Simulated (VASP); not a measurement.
Sn, 1 atom in the cell. It takes space group P6/mmm (No. 191, hexagonal). The conventional cell has a = 2.677 Å, b = 2.677 Å, c = 2.525 Å, α = 90.00°, β = 90.00°, γ = 120.00°. Sn (site symmetry 6/mmm) has 8 Sn at 2.52 to 2.68 Å within 3.3 Å. This isn't the form of Sn at room conditions, which is tetragonal (white tin).

```yaml
Program: VASP 6.6.1
Task: relaxation of shape and atoms at fixed volume
Functional: PBE
Potentials_or_basis: VASP PAW PBE potentials, release 64 (Sn_d)
Cutoff: 500 eV
k_mesh: 13 × 13 × 12
Occupations: fermi-dirac, width 0.05 eV
Spin: no spin polarisation
Dipole_correction: no
Further_INCAR_settings: ALGO = Normal; EDIFF = 1e-07; IBRION = 2; EDIFFG = -0.005; NSW = 50; ISIF = 4
```

Potentials or basis: VASP PAW PBE potentials, release 64 (Sn_d).

Launch:

```bash
$ cat potpaw_PBE.64/Sn_d/POTCAR > POTCAR
$ mpirun -np 1 vasp_std > vasp.out
```

Hardware: 1 thread of Intel Xeon 8481C (shared host).

**Question.** Estimate the wall time of this run.

**Answer.** It took 20 s on 1 thread of Intel Xeon 8481C (shared host), peak memory 0.14 GiB. Counts: scf iterations 13, k points 147, ion steps 1.
